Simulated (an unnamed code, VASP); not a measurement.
# Two plane-wave programs on GaN

File POSCAR:

```
GaN
1.0
    0.0000000000      2.1830320799      2.4013352879
    2.1830320799      0.0000000000      2.4013352879
    2.1830320799      2.1830320799      0.0000000000
Ga N
1 1
Direct
    0.0000000000      0.0000000000      0.0000000000
    0.7500000000      0.7500000000      0.7500000000
```

Contents of INCAR.step1:

```
ALGO     = Normal         # electronic algorithm
EDIFF    = 1E-4           # SCF threshold, eV
ENCUT    = 520            # plane-wave cutoff, eV
GGA      = PE             # functional
ISMEAR   = 0              # smearing method
LASPH    = T              # aspherical terms in the spheres
LCHARG   = F              # write CHGCAR
LREAL    = F              # projectors in reciprocal space
LWAVE    = T              # write WAVECAR
NBANDS   = 16             # bands
NELM     = 100            # most SCF steps
PREC     = Accurate       # precision mode
SIGMA    = 0.05           # smearing width, eV
```

Contents of INCAR.step2:

```
ALGO     = Normal         # electronic algorithm
EDIFF    = 1E-6           # SCF threshold, eV
ENCUT    = 520            # plane-wave cutoff, eV
ISIF     = 2              # what is computed and relaxed
ISMEAR   = 0              # smearing method
ISTART   = 1            
LASPH    = T              # aspherical terms in the spheres
LCHARG   = F              # write CHGCAR
LMIXTAU  = T            
LREAL    = F              # projectors in reciprocal space
LWAVE    = F              # write WAVECAR
METAGGA  = R2SCAN         # meta-GGA
NBANDS   = 16             # bands
NELM     = 100            # most SCF steps
PREC     = Accurate       # precision mode
SIGMA    = 0.05           # smearing width, eV
```

The input KPOINTS:

```
k-points
0
Gamma
  12 12 12
```

Input for the unnamed code:

```yaml
crystal:
  lattice:
    - [0.0, 2.1830320799, 2.4013352879]
    - [2.1830320799, 0.0, 2.4013352879]
    - [2.1830320799, 2.1830320799, 0.0]
  atoms:
    - { symbol: Ga, position: [0.0, 0.0, 0.0] }
    - { symbol: "N", position: [0.75, 0.75, 0.75] }
basis:
  ecutwfc: 500
kpoints:
  mp_grid: { grid: [12, 12, 12] }
hamiltonian:
  xc: r2scan
scf:
  occupations: { method: gaussian, width: 0.05 }
output:
  forces: true
  stress: true
  eigenvalues: true
```

Alike in both runs: task single point; functional r2SCAN; k mesh 12 × 12 × 12; occupations gaussian, width 0.05 eV; no spin polarisation.

|  | VASP | unnamed code |
| --- | --- | --- |
| version | VASP 6.6.1 | unnamed code |
| potentials or method | VASP PAW PBE potentials, release 64 (Ga_d, N) | scalar-relativistic, plane waves, PAW |
| plane-wave cutoff (eV) | 520 | 500 |
| valence electrons in the cell | 18 | 18 |

```tsv
	VASP	unnamed code	unnamed code less VASP
gap on the k mesh at the Fermi level (eV)	1.90	1.91	+0.008
least direct gap on the mesh (eV)	1.90	1.91	+0.008
pressure (GPa)	-0.7	-1.8	-1.12
traceless stress, the component that is largest in VASP (GPa)	-10.28	-10.46	-0.184
```

VASP's potentials were made for PBE, not for r2SCAN. With one functional, cell and mesh, what is left measures potentials, basis and numerics.

Time and hardware:

|  | unnamed code | VASP |
| --- | --- | --- |
| wall time | 7 s | not given |
| run on | 1 thread | 1 core |
| processor | Intel Xeon Platinum 8488C (Sapphire Rapids) | AMD EPYC 7R32 (Zen 2) |
| launch command | `dft run input.yaml --threads 1 --pin off --max-ram 2560MiB --backend cpu --events-out ev --progress --plain --runs-dir out` | `mpirun -np 1 vasp_std > vasp.out` |

Each time is that of a single run on a host shared with other jobs, which can slow it. A run may also have computed things that aren't shown. The unnamed code was a development build.
